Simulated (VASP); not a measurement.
Write the native input for VASP 6.6.1 that does the following.

- Task: single point
- Functional: PBE
- Potentials or basis: VASP PAW PBE potentials, release 64 (K_sv, Br)
- Cutoff: 520 eV
- k mesh: 6 × 6 × 6
- Occupations: gaussian, width 0.05 eV
- Spin: no spin polarisation
- Dipole correction: no
- Further INCAR settings: ALGO = Normal; EDIFF = 1e-06; NBANDS = 15

The structure of KBr lies in POSCAR:

```
KBr
1.0
    0.0000000000      3.4571250000      3.2925000000
    3.4571250000      0.0000000000      3.2925000000
    3.4571250000      3.4571250000      0.0000000000
K Br
1 1
Direct
    0.0000000000      0.0000000000      0.0000000000
    0.5000000000      0.5000000000      0.5000000000
```

This cell differs from its parent crystal: strain +0.0500 x Voigt [1, 1, 0, 0, 0, 0].

These files were run (other wordings do the same):

INCAR

```
PREC     = Accurate       # precision mode
ENCUT    = 520            # plane-wave cutoff, eV
EDIFF    = 1E-6           # SCF threshold, eV
ISMEAR   = 0              # smearing method
SIGMA    = 0.05           # smearing width, eV
LREAL    = False          # projectors in reciprocal space
LASPH    = True           # aspherical terms in the spheres
NELM     = 60             # most SCF steps
ALGO     = Normal         # electronic algorithm
ISIF     = 2              # what is computed and relaxed
LWAVE    = False          # write WAVECAR
LCHARG   = False          # write CHGCAR
GGA      = PE             # functional
NBANDS   = 15             # bands
```

KPOINTS

```
Automatic mesh
0
Gamma
  6 6 6
```

Potentials or basis: VASP PAW PBE potentials, release 64 (K_sv, Br).

The run is started by

```bash
$ cat potpaw_PBE.64/K_sv/POTCAR potpaw_PBE.64/Br/POTCAR > POTCAR
$ mpirun -np 1 vasp_std > vasp.out
```

It gave:

The pressure is -0.4 GPa. The band gap on the k mesh is 4.20 eV.

Caveat: the cell differs from its parent crystal (strain +0.0500 x Voigt [1, 1, 0, 0, 0, 0]).

Run time: 13 s on 1 thread of Intel(R) Xeon(R) 6975P-C (Granite Rapids), with other jobs on the host, peak memory 0.21 GiB.
